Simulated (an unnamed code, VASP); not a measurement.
Os in VASP and in the unnamed code

```xyz
1
Lattice="0.0000 1.9011 1.9011 1.9011 0.0000 1.9011 1.9011 1.9011 0.0000" Properties=species:S:1:pos:R:3 pbc="T T T"
Os    0.0000    0.0000    0.0000
```

Alike in both runs: functional LDA; k mesh 18 × 18 × 18; occupations gaussian, width 0.1 eV; no spin polarisation.

The unnamed code relaxed the structure, and its values are those at the end. VASP's run is a single point on that final structure, the one shown.

|  | VASP | unnamed code |
| --- | --- | --- |
| version | VASP 6.6.1 | unnamed code |
| potentials or method | VASP PAW LDA potentials, release 64 (Os) | scalar-relativistic, plane waves, PAW |
| plane-wave cutoff (eV) | 600 | 420 |
| valence electrons in the cell | 8 | 16 |

The unnamed code gave:

```
gap on the k mesh at the Fermi level (eV) : none
pressure (GPa)                            : 0.0
```

Question: Estimate VASP's values.

Answer: gap on the k mesh at the Fermi level (eV): none; pressure (GPa): 1.3.

LDA's correlation is that of Perdew and Zunger in VASP and of Perdew and Wang (1992) in the unnamed code. A gap of «none» marks a metal or a gap that the smearing closes. VASP's potentials hold 8 valence electrons a cell and the unnamed code's 16, so a difference there can come from the potentials and not from the codes.

Spin-orbit coupling is off throughout.

How long it took:

- unnamed code: 3 s of wall time on 2 threads of an Intel Xeon 6975P-C (Granite Rapids), started by `dft run input.yaml --threads 2 --pin off --max-ram 5120MiB --backend cpu --events-out ev --progress --plain --runs-dir out`.

Each run was timed once on a host shared with other jobs, which can slow it. The unnamed code's time covers its whole relaxation, of 6 steps. The unnamed code was a development build. These times show the scale of the cost.
